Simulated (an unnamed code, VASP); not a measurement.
Two plane-wave programs on CsPbCl3

```
Cs Pb Cl
1.0
     5.59642    0.00000    0.00000
     0.00000    5.59642    0.00000
     0.00000    0.00000    5.59642
Cs Pb Cl
1 1 3
Direct
  0.00000 0.00000 0.00000
  0.50000 0.50000 0.50000
  0.50000 0.50000 0.00000
  0.00000 0.50000 0.50000
  0.50000 0.00000 0.50000
```

Alike in both runs: functional PBEsol; k mesh 3 × 3 × 3; no spin polarisation.

The unnamed code relaxed the structure, and its values are those at the end. VASP's run is a single point on that final structure, the one shown.

|  | VASP | unnamed code |
| --- | --- | --- |
| version | VASP 6.6.1 | unnamed code |
| potentials or method | VASP PAW PBE potentials, release 64 (Cs_sv, Pb_d, Cl) | PAW plane waves |
| plane-wave cutoff (eV) | 520 | 420 |
| occupations | fermi-dirac, width 0.1 eV | fermi-dirac |
| valence electrons in the cell | 44 | 44 |

The unnamed code gave:

| Item | Value |
| --- | --- |
| gap on the k mesh at the Fermi level (eV) | 4.18 |
| pressure (GPa) | 0.0 |

**Question.** Estimate VASP's values.

**Answer.** gap on the k mesh at the Fermi level (eV): 4.19; pressure (GPa): 0.0.

VASP's potentials were made for PBE, not for PBEsol.

Spin-orbit coupling is off throughout.

How long it took:

- unnamed code: 7.9 s of wall time on 1 thread of an Arm Neoverse V1, started by `dft run input.yaml --threads 1 --pin off --max-ram 2560MiB --backend cpu --events-out ev --progress --plain --runs-dir out`.

Each time is that of a single run on a shared host, so it is rough. The unnamed code's time covers its whole relaxation, of 4 steps. The unnamed code was a development build.
